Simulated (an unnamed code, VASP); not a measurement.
**One calculation of SrMn3, two programs**

```xyz
4
Lattice="4.2783 0.0000 0.0000 0.0000 4.2783 0.0000 0.0000 0.0000 4.2783" Properties=species:S:1:pos:R:3 pbc="T T T"
Sr    0.0000    0.0000    0.0000
Mn    0.0000    2.1391    2.1391
Mn    2.1391    0.0000    2.1391
Mn    2.1391    2.1391    0.0000
```

Alike in both runs: functional PBE; k mesh 12 × 12 × 12; occupations gaussian, width 0.1 eV; collinear spin.

The unnamed code relaxed the structure, and its values are those at the end. VASP's run is a single point on that final structure, the one shown.

|  | VASP | unnamed code |
| --- | --- | --- |
| version | VASP 6.6.1 | unnamed code |
| potentials or method | VASP PAW PBE potentials, release 64 (Sr_sv, Mn_pv) | scalar-relativistic, plane waves, PAW |
| plane-wave cutoff (eV) | 520 | 420 |
| valence electrons in the cell | 49 | 55 |

```csv
,VASP,unnamed code,unnamed code less VASP
gap on the k mesh at the Fermi level (eV),none,none,-
pressure (GPa),0.3,0.0,-0.28
net moment per atom (μB),2.66,2.66,+0.001
size of the moment on the site where the two differ most (μB),3.47,3.56,+0.085
```

Site moments also hang on the region over which each program counts them. A gap of «none» marks a metal or a gap that the smearing closes. VASP's potentials hold 49 valence electrons a cell and the unnamed code's 55, so a difference there can come from the potentials and not from the codes.

Cost of the runs:

|  | unnamed code | VASP |
| --- | --- | --- |
| wall time | 42 s | not given |
| run on | 1 thread | 1 core |
| processor | AMD EPYC 9B14 (Zen 4) | Intel Xeon 8259CL |
| launch command | `dft run input.yaml --threads 1 --pin off --max-ram 2560MiB --backend cpu --events-out ev --progress --plain --runs-dir out` | `mpirun -np 1 vasp_std > vasp.out` |

Each time is that of a single run on a host shared with other jobs, which can slow it. The unnamed code's time covers its whole relaxation, of 2 steps. The unnamed code was a development build. These times show the scale of the cost.
